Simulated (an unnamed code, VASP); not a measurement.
## Ba2CdB2 in VASP and in the unnamed code

```
Ba Cd B
1.0
     3.30720   -4.92084    0.00000
     3.30720    4.92084    0.00000
     0.00000    0.00000    6.58172
Ba Cd B
2 1 2
Cartesian
  3.3072 0.0000 0.0000
  0.0000 0.0000 3.2909
  3.3072 0.0000 3.2909
  3.3072 2.1323 3.2909
  3.3072 -2.1323 3.2909
```

Alike in both runs: functional PBE; k mesh 8 × 8 × 6; occupations gaussian, width 0.1 eV; no spin polarisation.

The unnamed code relaxed the structure, and its values are those at the end. VASP's run is a single point on that final structure, the one shown.

```csv
,VASP,unnamed code
version,VASP 6.6.1,unnamed code
potentials or method,"VASP PAW PBE potentials, release 64 (Ba_sv, Cd, B)","scalar-relativistic, plane waves, PAW"
plane-wave cutoff (eV),520,420
valence electrons in the cell,38,46
```

VASP gave:

| Quantity | Value |
| --- | --- |
| gap on the k mesh at the Fermi level (eV) | none |
| pressure (GPa) | 0.2 |
| rms of the force components (eV/Å) | 0.008 |

Task: Which values does the unnamed code return?

Result: gap on the k mesh at the Fermi level (eV): none; pressure (GPa): 0.0; rms of the force components (eV/Å): 0.001.

A gap of «none» marks a metal or a gap that the smearing closes. The functional is the same, so the differences come from potentials, cutoffs and numerics. VASP's potentials hold 38 valence electrons a cell and the unnamed code's 46, so a difference there can come from the potentials and not from the codes.

Neither program's run includes spin-orbit coupling.

Cost of the runs:

|  | VASP | unnamed code |
| --- | --- | --- |
| wall time | not given | 72 s |
| run on | 1 core | 1 thread |
| processor | virtual AMD Turin | Intel Xeon 6975P-C (Granite Rapids) |
| launch command | `mpirun -np 1 vasp_std > vasp.out` | `dft run input.yaml --threads 1 --pin off --max-ram 2560MiB --backend cpu --events-out ev --progress --plain --runs-dir out` |

Each time is that of a single run on a shared host, so it is rough. The unnamed code's time covers its whole relaxation, of 5 steps. The unnamed code was a development build. These times show the scale of the cost.
